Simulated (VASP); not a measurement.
# La (P6/mmm) in VASP: notebook

Runs on La. Level: LDA. Tasks: single point.

All numbers are computed with VASP 6.6.1; they aren't measurements. Logs are shortened: lines on timing, memory, paths and dates and some standing lists are left out, and cuts for length are marked.

## 1. The cell of the first run

The structure is hexagonal, space group P6/mmm (No. 191). Conventional cell: a = 5.728 Å, b = 5.728 Å, c = 3.432 Å, α = 90.00°, β = 90.00°, γ = 120.00°. La (site symmetry 6/mmm) has 14 La at 3.43 to 3.73 Å within 4.5 Å. La (site symmetry -6m2) has 11 La at 3.31 to 3.73 Å within 4.3 Å.

This isn't the form of La at room conditions, which is double hcp.

## 2. Single point, LDA

The input, INCAR:

```
SYSTEM = La
PREC     = Accurate       ! precision mode
ENCUT    = 520            ! plane-wave cutoff, eV
EDIFF    = 1E-7           ! SCF threshold, eV
ISMEAR   = -1             ! smearing method
SIGMA    = 0.1            ! smearing width, eV
LREAL    = .FALSE.        ! projectors in reciprocal space
LASPH    = .TRUE.         ! aspherical terms in the spheres
NELM     = 80             ! most SCF steps
ALGO     = Normal         ! electronic algorithm
ISIF     = 2              ! what is computed and relaxed
LWAVE    = .FALSE.        ! write WAVECAR
LCHARG   = .FALSE.        ! write CHGCAR
NBANDS   = 24             ! bands
```

The input, KPOINTS:

```
Automatic mesh
0
G
  6 6 9
  0 0 0
```

The input, POSCAR:

```
La
1.0
    5.7282068801      0.0000000000      0.0000000000
   -2.8641034401      4.9607726763      0.0000000000
    0.0000000000      0.0000000000      3.4317671413
La
3
Direct
    1.0000000000      1.0000000000      0.0000000000
    0.3333333333      0.6666666667      0.5000000000
    0.6666666667      0.3333333333      0.5000000000
```

Potentials or basis: VASP PAW LDA potentials, release 64 (La).

The run is started by

```sh
$ cat potpaw_LDA.64/La/POTCAR > POTCAR
$ mpirun -np 1 vasp_std > vasp.out
```

OUTCAR:

```text
SYSTEM = La
   PREC = Accurate
   ENCUT = 520
   EDIFF = 1E-7
   ISMEAR = -1
   LREAL = .FALSE.
   LASPH = .TRUE.
   NELM = 80
   ISIF = 2

 ion  position               nearest neighbor table
   1  0.000  0.000  0.000-
   2  0.333  0.667  0.500-   3 3.31   3 3.31   3 3.31
   3  0.667  0.333  0.500-   2 3.31   2 3.31   2 3.31

  LATTYP: Found a hexagonal cell.
 ALAT       =     5.7282068801
 C/A-ratio  =     0.5990997206

  Lattice vectors:

 A1 = (   5.7282068801,   0.0000000000,   0.0000000000)
 A2 = (  -2.8641034401,   4.9607726763,   0.0000000000)
 A3 = (   0.0000000000,   0.0000000000,   3.4317671413)

Analysis of symmetry for initial positions (statically):
=====================================================================
 Subroutine PRICEL returns:
 Original cell was already a primitive cell.

 Routine SETGRP: Setting up the symmetry group for a
 hexagonal supercell.

 Subroutine GETGRP returns: Found 24 space group operations
 (whereof 24 operations were pure point group operations)
 out of a pool of 24 trial point group operations.

The static configuration has the point symmetry D_6h.

Analysis of symmetry for dynamics (positions and initial velocities):
=====================================================================
 Subroutine PRICEL returns:
 Original cell was already a primitive cell.

 Routine SETGRP: Setting up the symmetry group for a
 hexagonal supercell.

 Subroutine GETGRP returns: Found 24 space group operations
 (whereof 24 operations were pure point group operations)
 out of a pool of 24 trial point group operations.

The dynamic configuration has the point symmetry D_6h.

 Subroutine INISYM returns: Found 24 space group operations
 (whereof 24 operations are pure point group operations),
 and found     1 'primitive' translations

----------------------------------------------------------------------------------------

                                     Primitive cell

  volume of cell :      97.5182

  direct lattice vectors                    reciprocal lattice vectors
     5.728206880  0.000000000  0.000000000     0.174574700  0.100790750  0.000000000
    -2.864103440  4.960772676  0.000000000     0.000000000  0.201581501  0.000000000
     0.000000000  0.000000000  3.431767141     0.000000000  0.000000000  0.291395062

  length of vectors
     5.728206880  5.728206880  3.431767141     0.201581501  0.201581501  0.291395062

  position of ions in fractional coordinates (direct lattice)
     0.000000000  0.000000000  0.000000000
     0.333333333  0.666666667  0.500000000
     0.666666667  0.333333333  0.500000000

  ion indices of the primitive-cell ions
   primitive index   ion index
                 1           1
                 2           2
                 3           3

----------------------------------------------------------------------------------------

 KPOINTS: Automatic mesh

Automatic generation of k-mesh.
 Grid dimensions read from file:
 generate k-points for:    6    6    9

 Generating k-lattice:

  Cartesian coordinates                     Fractional coordinates (reciprocal lattice)
     0.029095783  0.016798458  0.000000000     0.166666667 -0.000000000  0.000000000
     0.000000000  0.033596917  0.000000000     0.000000000  0.166666667  0.000000000
     0.000000000  0.000000000  0.032377229     0.000000000  0.000000000  0.111111111

  Length of vectors
     0.033596917  0.033596917  0.032377229

  Shift w.r.t. Gamma in fractional coordinates (k-lattice)
     0.000000000  0.000000000  0.000000000

 Subroutine IBZKPT returns following result:
 ===========================================

 Found     35 irreducible k-points:

 Following reciprocal coordinates:
            Coordinates               Weight
  0.000000  0.000000  0.000000      1.000000
  0.166667  0.000000  0.000000      6.000000
  0.333333  0.000000  0.000000      6.000000
  0.500000  0.000000  0.000000      3.000000
  0.166667  0.166667  0.000000      6.000000
  0.333333  0.166667  0.000000     12.000000
[... 16 lines left out ...]
  0.166667  0.000000  0.333333     12.000000
  0.333333  0.000000  0.333333     12.000000
 [... further k-points ...]
   k-points           NKPTS =     35   k-points in BZ     NKDIM =     35   number of bands    NBANDS=     24
   number of dos      NEDOS =    301   number of ions     NIONS =      3
   total plane-waves  NPLWV =  64512
   dimension x,y,z NGX =    48 NGY =   48 NGZ =   28
   dimension x,y,z NGXF=    96 NGYF=   96 NGZF=   56
   ions per type =               3
   NGX,Y,Z   is equivalent  to a cutoff of  13.93, 13.93, 13.56 a.u.
   NGXF,Y,Z  is equivalent  to a cutoff of  27.86, 27.86, 27.13 a.u.
 SYSTEM =  La
   PREC   = accura    normal or accurate (medium, high low for compatibility)
   ISTART =      0    job   : 0-new  1-cont  2-samecut
   ICHARG =      2    charge: 1-file 2-atom 10-const
   ISPIN  =      1    spin polarized calculation?
   LNONCOLLINEAR =      F non collinear calculations
   LSORBIT =      F    spin-orbit coupling
   LASPH  =      T    aspherical Exc in radial PAW
   ENCUT  =  520.0 eV  38.22 Ry    6.18 a.u.  10.65 10.65  6.38*2*pi/ulx,y,z
   NELM   =     80;   NELMIN=  2; NELMDL= -5     # of ELM steps
   EDIFF  = 0.1E-06   stopping-criterion for ELM
   LREAL  =      F    real-space projection
   EDIFFG = 0.1E-05   stopping-criterion for IOM
   NSW    =      0    number of steps for IOM
   IBRION =     -1    ionic relax: 0-MD 1-quasi-New 2-CG
   NFREE  =      0    steps in history (QN), initial steepest desc. (CG)
   ISIF   =      2    stress and relaxation
   ISYM   =      2    0-nonsym 1-usesym 2-fastsym
   POTIM  = 0.5000    time-step for ionic-motion
   TEBEG  =    0.0;   TEEND  =   0.0 temperature during run
   PSTRESS=    0.0 pullay stress
   NELECT =      33.0000    total number of electrons
   NUPDOWN=      -1.0000    fix difference up-down
   EMIN   =  10.00;   EMAX   =-10.00  energy-range for DOS
   EFERMI =   0.00;   METHOD = LEGACY
   ISMEAR =    -1;   SIGMA  =   0.10  broadening in eV -4-tet -1-fermi 0-gaus
   EFERMI_NEDOS =   21; number of points for ismear=-14 and -15
   IALGO  =     38    algorithm
   IMIX   =      4    mixing-type and parameters
     AMIX     =   0.40;   BMIX     =  1.00
     AMIX_MAG =   1.60;   BMIX_MAG =  1.00
  volume/ion in A,a.u.               =      32.51       219.36
  Fermi-wavevector in a.u.,A,eV,Ry     =   1.140821  2.155839 17.707611  1.301473
  Thomas-Fermi vector in A             =   2.277522
   LORBIT       =      0    0 simple, 1 ext, 2 COOP (PROOUT), +10 PAW based schemes
   GGA     = CA    functional components
   LHFCALC =     F    Hartree Fock is set to
   AEXX    =    0.0000 exact exchange contribution
   IVDW    =     0    specifies the selected vdW correction
   LEPSILON=     F    determine dielectric tensor
   LRPA    =     F    only Hartree local field effects (RPA)
 non-spin polarized calculation
  energy-cutoff  :      520.00
  volume of cell :       97.52
 maximum number of plane-waves:      2663
 NGX is ok and might be reduce to    48

 number of electron      32.9999999 magnetization

 Free energy of the ion-electron system (eV)
  ---------------------------------------------------
  ext. energy  EPLUGINS =         0.00000000
  ---------------------------------------------------
  free energy    TOTEN  =       -16.71165139 eV

  energy without entropy =      -16.56983689  energy(sigma->0) =      -16.64074414

 E-fermi :   8.9626     XC(G=0): -10.3124

 val. band max:        8.9191089174   @ k =   0.3333   0.1667   0.0000
 cond. band min:       8.9723815967   @ k =   0.5000   0.0000   0.1111
 fundamental gap:      0.0532726793
 Fermi energy:         8.9626143647

 k-point     1 :       0.0000    0.0000    0.0000
  band No.  band energies     occupation
      1     -23.6832      2.00000
      2     -23.3079      2.00000
      3     -23.2250      2.00000
      4      -7.9565      2.00000
      5      -7.9565      2.00000
      6      -7.5784      2.00000
[... 16 lines left out ...]
     23      10.7398      0.00000
     24      10.9212      0.00000

 k-point     2 :       0.1667    0.0000    0.0000
  band No.  band energies     occupation
      1     -23.6526      2.00000
      2     -23.3183      2.00000
      3     -23.2485      2.00000
      4      -8.1258      2.00000
      5      -8.0304      2.00000
      6      -7.3579      2.00000
[... 16 lines left out ...]
     23      10.6543      0.00000
     24      10.9399      0.00000

 k-point     3 :       0.3333    0.0000    0.0000
  band No.  band energies     occupation
      1     -23.5706      2.00000
      2     -23.3567      2.00000
      3     -23.2988      2.00000
      4      -8.3113      2.00000
      5      -7.9335      2.00000
      6      -7.0428      2.00000
[... 16 lines left out ...]
     23      10.7593      0.00000
     24      10.7721      0.00000

 k-point     4 :       0.5000    0.0000    0.0000
  band No.  band energies     occupation
      1     -23.4854      2.00000
      2     -23.4272      2.00000
      3     -23.3170      2.00000
      4      -8.3793      2.00000
      5      -7.6631      2.00000
      6      -7.4373      2.00000
[... 16 lines left out ...]
     23      10.8903      0.00000
     24      10.9220      0.00000

 k-point     5 :       0.1667    0.1667    0.0000
  band No.  band energies     occupation
      1     -23.5961      2.00000
      2     -23.3367      2.00000
      3     -23.2916      2.00000
      4      -8.1989      2.00000
      5      -8.0750      2.00000
      6      -7.0814      2.00000
[... 16 lines left out ...]
     23      10.7354      0.00000
     24      10.9427      0.00000

 k-point     6 :       0.3333    0.1667    0.0000
  band No.  band energies     occupation
      1     -23.5031      2.00000
      2     -23.3889      2.00000
      3     -23.3377      2.00000
      4      -8.2656      2.00000
      5      -7.8839      2.00000
      6      -7.3835      2.00000
[... 16 lines left out ...]
     23      10.8144      0.00000
     24      10.8712      0.00000
[... 379 lines left out ...]
 k-point    21 :       0.3333    0.3333    0.2222
  band No.  band energies     occupation
      1     -23.3509      2.00000
      2     -23.3509      2.00000
      3     -23.3164      2.00000
      4      -8.1269      2.00000
      5      -7.6538      2.00000
      6      -7.6538      2.00000
[... 16 lines left out ...]
     23      10.3962      0.00000
     24      10.8008      0.00000

 k-point    22 :       0.0000    0.0000    0.3333
  band No.  band energies     occupation
      1     -23.4999      2.00000
      2     -23.2313      2.00000
      3     -23.0996      2.00000
      4      -7.8574      2.00000
      5      -7.7780      2.00000
      6      -7.7780      2.00000
[... 16 lines left out ...]
     23      10.6853      0.00000
     24      10.9019      0.00000

 k-point    23 :       0.1667    0.0000    0.3333
  band No.  band energies     occupation
      1     -23.4755      2.00000
      2     -23.2346      2.00000
      3     -23.1228      2.00000
      4      -7.9110      2.00000
      5      -7.8516      2.00000
      6      -7.7499      2.00000
[... 16 lines left out ...]
     23      10.7223      0.00000
     24      10.8344      0.00000

 k-point    24 :       0.3333    0.0000    0.3333
  band No.  band energies     occupation
      1     -23.4113      2.00000
      2     -23.2461      2.00000
      3     -23.1797      2.00000
      4      -7.9728      2.00000
      5      -7.9626      2.00000
      6      -7.8079      2.00000
[... 16 lines left out ...]
     23      10.6902      0.00000
     24      10.7371      0.00000

 [... further k-points ...]

------------------------ aborting loop because EDIFF is reached ----------------------------------------

  FORCE on cell =-STRESS in cart. coord.  units (eV):
  Direction    XX          YY          ZZ          XY          YZ          ZX
  --------------------------------------------------------------------------------------
  -------------------------------------------------------------------------------------
  Total       -0.0480100     -0.0480100     -0.0618827      0.0000000     -0.0000000      0.0000000
  in kB       -0.7887802     -0.7887802     -1.0167034      0.0000000     -0.0000000      0.0000000
  external PRESSURE =      -0.8647546 kB  Pullay stress =       0.0000000 kB

 VOLUME and BASIS-vectors are now :
 -----------------------------------------------------------------------------
  energy-cutoff  :      520.00
  volume of cell :       97.52
      direct lattice vectors                 reciprocal lattice vectors
     5.728206880  0.000000000  0.000000000     0.174574700  0.100790750  0.000000000
    -2.864103440  4.960772676  0.000000000     0.000000000  0.201581501  0.000000000
     0.000000000  0.000000000  3.431767141     0.000000000  0.000000000  0.291395062

 POSITION                                       TOTAL-FORCE (eV/Angst)
 -----------------------------------------------------------------------------------
      0.00000      0.00000      0.00000         0.000000      0.000000     -0.000000
     -0.00000      3.30718      1.71588         0.000000      0.000000      0.000000
      2.86410      1.65359      1.71588        -0.000000     -0.000000     -0.000000
 -----------------------------------------------------------------------------------
    total drift:                               -0.000000      0.000000     -0.000000

  FREE ENERGIE OF THE ION-ELECTRON SYSTEM (eV)
  ---------------------------------------------------
  free  energy   TOTEN  =       -16.7116513893 eV

  energy  without entropy=      -16.5698368864  energy(sigma->0) =      -16.64074414
```

Wall time 3.7 min (1 thread of Intel Xeon 8259CL, shared host); peak memory 0.24 GiB.

Results:

```
Free energy            : -16.7117 eV
Pressure               : -0.1 GPa
Band gap on the k mesh : zero (an odd number of electrons rules out a gap without spin polarisation)
```

Caveat: spin-orbit coupling is left out, which moves the levels of the heavy elements.

## 3. Single point, LDA (28.61 Å³/atom)

This run uses another cell than the first one, of 28.61 Å³/atom.

The input, INCAR:

```
SYSTEM = La
  ALGO = Normal
  EDIFF = 1E-6
  ENCUT = 520
  GGA = CA
  ISIF = 2
  ISMEAR = -1
  LASPH = .True.
  LCHARG = .False.
  LREAL = .False.
  LWAVE = .False.
  NBANDS = 24
  NELM = 100
  PREC = Accurate
  SIGMA = 0.1
```

The input, KPOINTS:

```
k-points
0
Gamma
  7 7 10
  0 0 0
```

The input, POSCAR:

```
La
1.0
    5.4892488382      0.0000000000      0.0000000000
   -2.7446244191      4.7538289416      0.0000000000
    0.0000000000      0.0000000000      3.2886074452
La
3
Direct
    1.0000000000      1.0000000000      0.0000000000
    0.3333333333      0.6666666667      0.5000000000
    0.6666666667      0.3333333333      0.5000000000
```

Potentials or basis: VASP PAW LDA potentials, release 64 (La).

The run is started by

```sh
$ cat potpaw_LDA.64/La/POTCAR > POTCAR
$ mpirun -np 1 vasp_std > vasp.out
```

Wall time 2.9 min (1 thread of Intel Xeon 8259CL, shared host); peak memory 0.23 GiB.

Results (log left out):

```yaml
Free_energy: -16.5632 eV
Pressure: 4.5 GPa
Band_gap_on_the_k_mesh: zero (an odd number of electrons rules out a gap without spin polarisation)
```

Levels at points of the mesh, in eV from the Fermi level:
| k point | band 15 | band 16 | band 17 | band 18 | band 19 | band 20 |
| --- | --- | --- | --- | --- | --- | --- |
| (0.00, 0.00, 0.00) | 0.47 | 0.87 | 0.87 | 1.00 | 1.07 | 1.07 |
| (0.00, 0.00, 0.50) | -1.24 | -1.24 | 0.31 | 0.93 | 1.25 | 1.25 |

Caveat: the cell stands under pressure; spin-orbit coupling is left out, which moves the levels of the heavy elements.

The gap in the log of VASP goes by the Fermi energy; the results here count the filled bands.